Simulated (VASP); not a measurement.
**GaP: single point with PBE**

GaP, a slab with vacuum:

```
P Ga
1.0
     3.89267    0.00000    0.00000
    -1.94634    3.37116    0.00000
     0.00000    0.00000   25.32966
P Ga
4 4
Direct
  0.00000 0.00000 0.29610
  0.33333 0.66667 0.42158
  0.66667 0.33333 0.54705
  0.00000 0.00000 0.67253
  0.33333 0.66667 0.32747
  0.66667 0.33333 0.45295
  0.00000 0.00000 0.57842
  0.33333 0.66667 0.70390
```

```yaml
Program: VASP 6.6.1
Task: single point
Functional: PBE
Potentials_or_basis: VASP PAW PBE potentials, release 64 (P, Ga_d)
Cutoff: 520 eV
k_mesh: 9 × 9 × 3
Occupations: gaussian, width 0.05 eV
Spin: no spin polarisation
```

```
Largest force          : 0.672 eV/Å
Band gap on the k mesh : zero (bands 36 and 37 overlap by 0.29 eV)
```

Forces on the atoms (eV/Å):
```
P    0.000  0.000  0.052
P    0.000  0.000  0.558
P    0.000  0.000  0.382
P    0.000  0.000  0.672
Ga   0.000  0.000 -0.479
Ga   0.000  0.000 -0.412
Ga   0.000  0.000 -0.488
Ga   0.000  0.000 -0.285
```

Levels at points of the mesh, in eV from the Fermi level:
```tsv
k point	band 33	band 34	band 35	band 36	band 37	band 38	band 39	band 40
(0.00, 0.00, 0.00)	-0.61	-0.61	0.29	0.29	0.50	0.99	1.58	2.05
```

It took 20 min on 1 thread of AMD EPYC 7R43 64-Core Processor (Zen 3), with other jobs on the host, peak memory 0.57 GiB.
